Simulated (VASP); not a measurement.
Set up this calculation in VASP 6.6.1, as the native input.

| Item | Value |
| --- | --- |
| Task | single point |
| Functional | PBE |
| Potentials or basis | VASP PAW PBE potentials, release 64 (Ge_d) |
| Cutoff | 500 eV |
| k mesh | 10 × 10 × 10 |
| Occupations | methfessel-paxton, width 1 eV |
| Spin | no spin polarisation |
| Dipole correction | no |
| Further INCAR settings | ALGO = Normal; EDIFF = 1e-06; NBANDS = 21 |

The structure of Ge lies in POSCAR:

```
Ge
1.0
    0.0000000000      2.8859759802      2.8859759802
    2.8859759802      0.0000000000      2.8859759802
    2.8859759802      2.8859759802      0.0000000000
Ge
2
Direct
    0.5000000000      0.5000000000      0.5000000000
    0.7500000000      0.7500000000      0.7500000000
```

One way to write it, as run:

INCAR

```
SYSTEM = Ge
PREC = Accurate
ENCUT = 500
EDIFF = 1E-6
ISMEAR = 1
SIGMA = 1.0
LREAL = .FALSE.
LASPH = .TRUE.
NELM = 120
ALGO = Normal
ISIF = 2
LWAVE = .FALSE.
LCHARG = .FALSE.
GGA = PE
NBANDS = 21
GGA_COMPAT = .FALSE.
```

KPOINTS

```
Automatic mesh
0
G
  10 10 10
  0 0 0
```

Potentials or basis: VASP PAW PBE potentials, release 64 (Ge_d).

Command:

```sh
$ cat potpaw_PBE.64/Ge_d/POTCAR > POTCAR
$ mpirun -np 1 vasp_std > vasp.out
```

Results of the run:

```yaml
Pressure: -0.6 GPa
Band_gap_on_the_k_mesh: zero (filled and empty bands touch)
```

Caveat: so wide a smearing shifts energies and pressures; semilocal functionals underestimate gaps, and a narrow one can read as zero.

It took 46 s on 1 thread of Intel(R) Xeon(R) Processor (Emerald Rapids), on a shared host, peak memory 0.18 GiB.
